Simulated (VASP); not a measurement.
# Si6Ge (C2/m) in VASP: single point with PBE

Aim: the single point of Si6Ge with PBE.

Everything below comes from runs of VASP 6.6.1. Logs are shortened: lines on timing, memory, paths and dates and some standing lists are left out, and cuts for length are marked.

**1. The cell of the first run**

The structure is monoclinic, space group C2/m (No. 12). The conventional cell has a = 5.227 Å, b = 4.939 Å, c = 9.016 Å, α = 90.00°, β = 91.59°, γ = 90.00°. Within 3.2 Å of Si (site symmetry 2) lie 8 Si at 2.44 to 2.64 Å. Within 3.2 Å of Si (site symmetry 1) lie 6 Si at 2.46 to 2.64 Å and 2 Ge at 2.80 to 2.91 Å. Ge (site symmetry 2/m) has 8 Si at 2.80 to 2.91 Å and 4 Ge at 3.60 Å within 3.7 Å.

The cell was generated, and may not be a known phase.

**2. Single point, PBE**

File INCAR:

```
SYSTEM = Si6Ge
PREC = Accurate ; ENCUT = 500
EDIFF = 1E-6 ; ISMEAR = 0
SIGMA = 0.1 ; LREAL = .FALSE.
LASPH = .TRUE. ; NELM = 120
ALGO = Normal ; ISIF = 2
LWAVE = .FALSE. ; LCHARG = .TRUE.
GGA = PE ; LELF = .TRUE.
LVHAR = .TRUE. ; NBANDS = 28
GGA_COMPAT = .FALSE.
```

File KPOINTS:

```
Automatic mesh
0
G
  6 6 2
  0 0 0
```

File POSCAR:

```
Si6Ge
1.0
    2.6132663198     -2.4696254300      0.0000000000
    2.6132663198      2.4696254300      0.0000000000
   -0.2494015049      0.0000000000      9.0124548226
Si Ge
6 1
Direct
    0.7533991300      0.2466008700      0.0000000000
    0.2466008700      0.7533991300      0.0000000000
    0.4879783197      0.9902502582      0.7459082449
    0.0097497418      0.5120216803      0.2540917551
    0.5120216803      0.0097497418      0.2540917551
    0.9902502582      0.4879783197      0.7459082449
    0.5000000000      0.5000000000      0.5000000000
```

Potentials or basis: VASP PAW PBE potentials, release 64 (Si, Ge_d).

Run with:

```
$ cat potpaw_PBE.64/Si/POTCAR potpaw_PBE.64/Ge_d/POTCAR > POTCAR
$ mpirun -np 1 vasp_std > vasp.out
```

OUTCAR:

```text
SYSTEM = Si6Ge
   PREC = Accurate
   ENCUT = 500
   EDIFF = 1E-6
   ISMEAR = 0
   LREAL = .FALSE.
   LASPH = .TRUE.
   NELM = 120
   ISIF = 2
   GGA = PE

 ion  position               nearest neighbor table
   1  0.753  0.247  0.000-   2 2.44   2 2.50   2 2.61   2 2.61   3 2.63   4 2.63   5 2.64   6 2.64

   2  0.247  0.753  0.000-   1 2.44   1 2.50   1 2.61   1 2.61   6 2.63   5 2.63   4 2.64   3 2.64

   3  0.488  0.990  0.746-   6 2.46   6 2.48   6 2.61   6 2.61   1 2.63   2 2.64   7 2.80   7 2.91

   4  0.010  0.512  0.254-   5 2.46   5 2.48   5 2.61   5 2.61   1 2.63   2 2.64   7 2.80   7 2.91

   5  0.512  0.010  0.254-   4 2.46   4 2.48   4 2.61   4 2.61   2 2.63   1 2.64   7 2.80   7 2.91

   6  0.990  0.488  0.746-   3 2.46   3 2.48   3 2.61   3 2.61   2 2.63   1 2.64   7 2.80   7 2.91

   7  0.500  0.500  0.500-   3 2.80   4 2.80   5 2.80   6 2.80   4 2.91   5 2.91   3 2.91   6 2.91

  LATTYP: Found a base centered monoclinic cell.
 ALAT       =     5.2265326396
 B/A-ratio  =     0.9450339643
 C/A-ratio  =     1.7250260595
 COS(beta)  =    -0.0276623927

  Lattice vectors:

 A1 = (   2.6132663198,  -2.4696254300,   0.0000000000)
 A2 = (   2.6132663198,   2.4696254300,   0.0000000000)
 A3 = (  -0.2494015049,   0.0000000000,   9.0124548226)

Analysis of symmetry for initial positions (statically):
=====================================================================
 Subroutine PRICEL returns:
 Original cell was already a primitive cell.

 Routine SETGRP: Setting up the symmetry group for a
 base centered monoclinic supercell.

 Subroutine GETGRP returns: Found  4 space group operations
 (whereof  4 operations were pure point group operations)
 out of a pool of  4 trial point group operations.

The static configuration has the point symmetry C_2h.

Analysis of symmetry for dynamics (positions and initial velocities):
=====================================================================
 Subroutine PRICEL returns:
 Original cell was already a primitive cell.

 Routine SETGRP: Setting up the symmetry group for a
 base centered monoclinic supercell.

 Subroutine GETGRP returns: Found  4 space group operations
 (whereof  4 operations were pure point group operations)
 out of a pool of  4 trial point group operations.

The dynamic configuration has the point symmetry C_2h.

 Subroutine INISYM returns: Found  4 space group operations
 (whereof  4 operations are pure point group operations),
 and found     1 'primitive' translations

----------------------------------------------------------------------------------------

                                     Primitive cell

  volume of cell :     116.3290

  direct lattice vectors                    reciprocal lattice vectors
     2.613266320 -2.469625430  0.000000000     0.191331437 -0.202459852  0.005294712
     2.613266320  2.469625430  0.000000000     0.191331437  0.202459852  0.005294712
    -0.249401505  0.000000000  9.012454823     0.000000000  0.000000000  0.110957560

  length of vectors
     3.595582098  3.595582098  9.015905004     0.278613970  0.278613970  0.110957560

  position of ions in fractional coordinates (direct lattice)
     0.753399130  0.246600870  0.000000000
     0.246600870  0.753399130  0.000000000
     0.487978320  0.990250258  0.745908245
     0.009749742  0.512021680  0.254091755
     0.512021680  0.009749742  0.254091755
     0.990250258  0.487978320  0.745908245
     0.500000000  0.500000000  0.500000000

  ion indices of the primitive-cell ions
   primitive index   ion index
                 1           1
                 2           2
                 3           3
                 4           4
                 5           5
                 6           6
                 7           7

----------------------------------------------------------------------------------------

 KPOINTS: Automatic mesh

Automatic generation of k-mesh.
 Grid dimensions read from file:
 generate k-points for:    6    6    2

 Generating k-lattice:

  Cartesian coordinates                     Fractional coordinates (reciprocal lattice)
     0.031888573 -0.033743309  0.000882452     0.166666667  0.000000000  0.000000000
     0.031888573  0.033743309  0.000882452     0.000000000  0.166666667  0.000000000
     0.000000000  0.000000000  0.055478780     0.000000000  0.000000000  0.500000000

  Length of vectors
     0.046435662  0.046435662  0.055478780

  Shift w.r.t. Gamma in fractional coordinates (k-lattice)
     0.000000000  0.000000000  0.000000000

 Subroutine IBZKPT returns following result:
 ===========================================

 Found     26 irreducible k-points:

 Following reciprocal coordinates:
            Coordinates               Weight
  0.000000  0.000000  0.000000      1.000000
  0.166667  0.000000  0.000000      4.000000
  0.333333  0.000000  0.000000      4.000000
  0.500000  0.000000  0.000000      2.000000
  0.166667  0.166667  0.000000      2.000000
  0.333333  0.166667  0.000000      4.000000
[... 16 lines left out ...]
  0.333333  0.333333  0.500000      2.000000
  0.500000  0.333333  0.500000      4.000000
 [... further k-points ...]
   k-points           NKPTS =     26   k-points in BZ     NKDIM =     26   number of bands    NBANDS=     28
   number of dos      NEDOS =    301   number of ions     NIONS =      7
   total plane-waves  NPLWV =  54880
   dimension x,y,z NGX =    28 NGY =   28 NGZ =   70
   dimension x,y,z NGXF=    56 NGYF=   56 NGZF=  140
   ions per type =               6   1
   NGX,Y,Z   is equivalent  to a cutoff of  12.95, 12.95, 12.91 a.u.
   NGXF,Y,Z  is equivalent  to a cutoff of  25.89, 25.89, 25.81 a.u.
 SYSTEM =  Si6Ge
   PREC   = accura    normal or accurate (medium, high low for compatibility)
   ISTART =      0    job   : 0-new  1-cont  2-samecut
   ICHARG =      2    charge: 1-file 2-atom 10-const
   ISPIN  =      1    spin polarized calculation?
   LNONCOLLINEAR =      F non collinear calculations
   LSORBIT =      F    spin-orbit coupling
   LASPH  =      T    aspherical Exc in radial PAW
   ENCUT  =  500.0 eV  36.75 Ry    6.06 a.u.   6.56  6.56 16.44*2*pi/ulx,y,z
   NELM   =    120;   NELMIN=  2; NELMDL= -5     # of ELM steps
   EDIFF  = 0.1E-05   stopping-criterion for ELM
   LREAL  =      F    real-space projection
   EDIFFG = 0.1E-04   stopping-criterion for IOM
   NSW    =      0    number of steps for IOM
   IBRION =     -1    ionic relax: 0-MD 1-quasi-New 2-CG
   NFREE  =      0    steps in history (QN), initial steepest desc. (CG)
   ISIF   =      2    stress and relaxation
   ISYM   =      2    0-nonsym 1-usesym 2-fastsym
   POTIM  = 0.5000    time-step for ionic-motion
   TEBEG  =    0.0;   TEEND  =   0.0 temperature during run
   PSTRESS=    0.0 pullay stress
   NELECT =      38.0000    total number of electrons
   NUPDOWN=      -1.0000    fix difference up-down
   EMIN   =  10.00;   EMAX   =-10.00  energy-range for DOS
   EFERMI =   0.00;   METHOD = LEGACY
   ISMEAR =     0;   SIGMA  =   0.10  broadening in eV -4-tet -1-fermi 0-gaus
   EFERMI_NEDOS =   21; number of points for ismear=-14 and -15
   IALGO  =     38    algorithm
   IMIX   =      4    mixing-type and parameters
     AMIX     =   0.40;   BMIX     =  1.00
     AMIX_MAG =   1.60;   BMIX_MAG =  1.00
  volume/ion in A,a.u.               =      16.62       112.15
  Fermi-wavevector in a.u.,A,eV,Ry     =   1.127475  2.130618 17.295710  1.271199
  Thomas-Fermi vector in A             =   2.264161
   LORBIT       =      0    0 simple, 1 ext, 2 COOP (PROOUT), +10 PAW based schemes
   GGA     = PE    functional components
   LHFCALC =     F    Hartree Fock is set to
   AEXX    =    0.0000 exact exchange contribution
   IVDW    =     0    specifies the selected vdW correction
   LEPSILON=     F    determine dielectric tensor
   LRPA    =     F    only Hartree local field effects (RPA)
 non-spin polarized calculation
 Gauss-broadening in eV      SIGMA  =   0.10
  energy-cutoff  :      500.00
  volume of cell :      116.33
 maximum number of plane-waves:      2973
 NGX is ok and might be reduce to    28

 number of electron      38.0000010 magnetization

 Free energy of the ion-electron system (eV)
  ---------------------------------------------------
  ext. energy  EPLUGINS =         0.00000000
  ---------------------------------------------------
  free energy    TOTEN  =       -34.54370311 eV

  energy without entropy =      -34.52913771  energy(sigma->0) =      -34.53642041

 E-fermi :   8.0896     XC(G=0): -10.6556

 val. band max:        8.0636156757   @ k =   0.1667   0.0000   0.5000
 cond. band min:       8.1170220796   @ k =   0.0000   0.0000   0.0000
 fundamental gap:      0.0534064039
 Fermi energy:         8.0896034032

 k-point     1 :       0.0000    0.0000    0.0000
  band No.  band energies     occupation
      1     -16.5862      2.00000
      2     -16.5847      2.00000
      3     -16.5764      2.00000
      4     -16.5674      2.00000
      5     -16.5528      2.00000
      6      -5.5764      2.00000
[... 20 lines left out ...]
     27      12.2360      0.00000
     28      12.2488      0.00000

 k-point     2 :       0.1667    0.0000    0.0000
  band No.  band energies     occupation
      1     -16.5863      2.00000
      2     -16.5847      2.00000
      3     -16.5737      2.00000
      4     -16.5677      2.00000
      5     -16.5536      2.00000
      6      -5.2691      2.00000
[... 20 lines left out ...]
     27      12.2405      0.00000
     28      12.7730      0.00000

 k-point     3 :       0.3333    0.0000    0.0000
  band No.  band energies     occupation
      1     -16.5880      2.00000
      2     -16.5843      2.00000
      3     -16.5708      2.00000
      4     -16.5648      2.00000
      5     -16.5552      2.00000
      6      -4.3539      2.00000
[... 616 lines left out ...]
      3     -16.5726      2.00000
      4     -16.5581      2.00000
      5     -16.5572      2.00000
      6      -3.1193      2.00000
[... 20 lines left out ...]
     27      13.5505      0.00000
     28      13.5783      0.00000

 k-point    24 :       0.5000    0.3333    0.5000
  band No.  band energies     occupation
      1     -16.5908      2.00000
      2     -16.5804      2.00000
      3     -16.5732      2.00000
      4     -16.5589      2.00000
      5     -16.5541      2.00000
      6      -1.6727      2.00000
[... 20 lines left out ...]
     27      13.0934      0.00000
     28      14.7310      0.00000

 [... further k-points ...]

------------------------ aborting loop because EDIFF is reached ----------------------------------------

  FORCE on cell =-STRESS in cart. coord.  units (eV):
  Direction    XX          YY          ZZ          XY          YZ          ZX
  --------------------------------------------------------------------------------------
  -------------------------------------------------------------------------------------
  Total       -1.9842401      0.3947789      0.0293876      0.0000000      0.0000000      0.5062948
  in kB      -27.3285720      5.4372175      0.4047502      0.0000000      0.0000000      6.9731045
  external PRESSURE =      -7.1622014 kB  Pullay stress =       0.0000000 kB

 VOLUME and BASIS-vectors are now :
 -----------------------------------------------------------------------------
  energy-cutoff  :      500.00
  volume of cell :      116.33
      direct lattice vectors                 reciprocal lattice vectors
     2.613266320 -2.469625430  0.000000000     0.191331437 -0.202459852  0.005294712
     2.613266320  2.469625430  0.000000000     0.191331437  0.202459852  0.005294712
    -0.249401505  0.000000000  9.012454823     0.000000000  0.000000000  0.110957560

 POSITION                                       TOTAL-FORCE (eV/Angst)
 -----------------------------------------------------------------------------------
      2.61327     -1.25160      0.00000         0.000000      0.268201      0.000000
      2.61327      1.25160      0.00000        -0.000000     -0.268201     -0.000000
      3.67697      1.24042      6.72246         0.044668     -0.025200     -0.093159
      1.30016      1.24042      2.28999        -0.044668     -0.025200      0.093159
      1.30016     -1.24042      2.28999        -0.044668      0.025200      0.093159
      3.67697     -1.24042      6.72246         0.044668      0.025200     -0.093159
      2.48857      0.00000      4.50623        -0.000000     -0.000000      0.000000
 -----------------------------------------------------------------------------------
    total drift:                                0.000000      0.000000      0.000000

  FREE ENERGIE OF THE ION-ELECTRON SYSTEM (eV)
  ---------------------------------------------------
  free  energy   TOTEN  =       -34.5437031055 eV

  energy  without entropy=      -34.5291377076  energy(sigma->0) =      -34.53642041
```

Run time: 79 s. Hardware: 1 thread of Intel Xeon 8481C, shared host; peak memory 0.25 GiB.

What came out:

| Quantity | Value |
| --- | --- |
| Free energy | -34.5437 eV |
| Pressure | -0.7 GPa |
| Largest force | 0.268 eV/Å |
| Band gap on the k mesh | zero (bands 19 and 20 overlap by 4.17 eV) |

Forces in eV/Å, atoms in the order of the input:
```
Si   0.000  0.268  0.000
Si   0.000 -0.268  0.000
Si   0.045 -0.025 -0.093
Si  -0.045 -0.025  0.093
Si  -0.045  0.025  0.093
Si   0.045  0.025 -0.093
Ge   0.000  0.000  0.000
```

Stress tensor (GPa, compression positive):
```
-2.73  0.00  0.70
 0.00  0.54  0.00
 0.70  0.00  0.04
```

The gap in the log of VASP goes by the Fermi energy; the results here count the filled bands.